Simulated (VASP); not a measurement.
Wanted: the native input for a VASP 6.6.1 run.

| Quantity | Value |
| --- | --- |
| Task | single point |
| Functional | PBE-based screened hybrid with 31.7 % exact exchange |
| Potentials or basis | VASP PAW PBE potentials, release 64 (Pt, H) |
| Cutoff | 400 eV |
| k mesh | 3 × 3 × 3 |
| Occupations | fermi-dirac, width 0.1 eV |
| Spin | non-collinear spin, zero start, spin-orbit coupling |
| Starting moments | [[0.0, 0.0, 0.0], [0.0, 0.0, 0.0], [0.0, 0.0, 0.0], [0.0, 0.0, 0.0]] μB |
| Dipole correction | no |
| Grid for exact exchange (PRECFOCK) | Normal |
| Share of exact exchange | 0.317 |
| Further INCAR settings | ALGO = Normal; EDIFF = 1e-06; NBANDS = 27 |
| Screening parameter | 0.168 1/Å |

H3Pt:

```
CELL_PARAMETERS angstrom
3.36578 0.00000 0.00000
0.00000 3.36578 0.00000
0.00000 0.00000 3.36578
ATOMIC_POSITIONS crystal
Pt 0.00000 0.00000 0.00000
H 0.00000 0.50000 0.50000
H 0.50000 0.00000 0.50000
H 0.50000 0.50000 0.00000
```

One way to write it, as run:

POSCAR

```
H3Pt
1.0
    3.3657770000      0.0000000000      0.0000000000
    0.0000000000      3.3657770000      0.0000000000
    0.0000000000      0.0000000000      3.3657770000
Pt H
1 3
Direct
    0.0000000000      0.0000000000      0.0000000000
    0.0000000000      0.5000000000      0.5000000000
    0.5000000000      0.0000000000      0.5000000000
    0.5000000000      0.5000000000      0.0000000000
```

INCAR.step1

```
  ALGO = Normal
  EDIFF = 1E-5
  ENCUT = 400
  GGA = PE
  GGA_COMPAT = F
  ISIF = 2
  ISMEAR = -1
  LASPH = T
  LCHARG = F
  LMAXMIX = 4
  LNONCOLLINEAR = T
  LORBIT = 11
  LORBMOM = T
  LREAL = F
  LSORBIT = T
  LWAVE = T
  MAGMOM = 0 0 0 0 0 0 0 0 0 0 0 0
  NBANDS = 27
  NELM = 200
  PREC = Accurate
  SIGMA = 0.1
```

INCAR.step2

```
  AEXX = 0.317
  ALGO = Normal
  EDIFF = 1E-6
  ENCUT = 400
  GGA = PE
  GGA_COMPAT = F
  HFSCREEN = 0.168
  ISIF = 2
  ISMEAR = -1
  ISTART = 1
  LASPH = T
  LCHARG = F
  LHFCALC = T
  LMAXMIX = 4
  LNONCOLLINEAR = T
  LORBIT = 11
  LORBMOM = T
  LREAL = F
  LSORBIT = T
  LWAVE = F
  MAGMOM = 0 0 0 0 0 0 0 0 0 0 0 0
  NBANDS = 27
  NELM = 200
  PREC = Accurate
  PRECFOCK = Normal
  SIGMA = 0.1
```

KPOINTS

```
k-points
0
Gamma
  3 3 3
```

Potentials or basis: VASP PAW PBE potentials, release 64 (Pt, H).

Launch:

```console
$ cat potpaw_PBE.64/Pt/POTCAR potpaw_PBE.64/H/POTCAR > POTCAR
$ cp INCAR.step1 INCAR
$ mpirun -np 1 vasp_ncl > vasp.out
$ cp INCAR.step2 INCAR
$ mpirun -np 1 vasp_ncl > vasp.out
```

Results of the run:

```yaml
Pressure: -36.0 GPa
Net_moment: 0.00 μB per cell
Valence_electrons_inside_the_program's_atomic_spheres: Pt 8.81; H 0.35
```

Caveat: the k points lie up to 0.62 Å⁻¹ apart; the PAW data sets were made with another functional, which shifts forces and pressure a little.

Run time: 4.8 min on 1 thread of Intel(R) Xeon(R) Platinum 8259CL CPU @ 2.50GHz (Skylake/Cascade Lake) (shared host), peak memory 0.3 GiB.
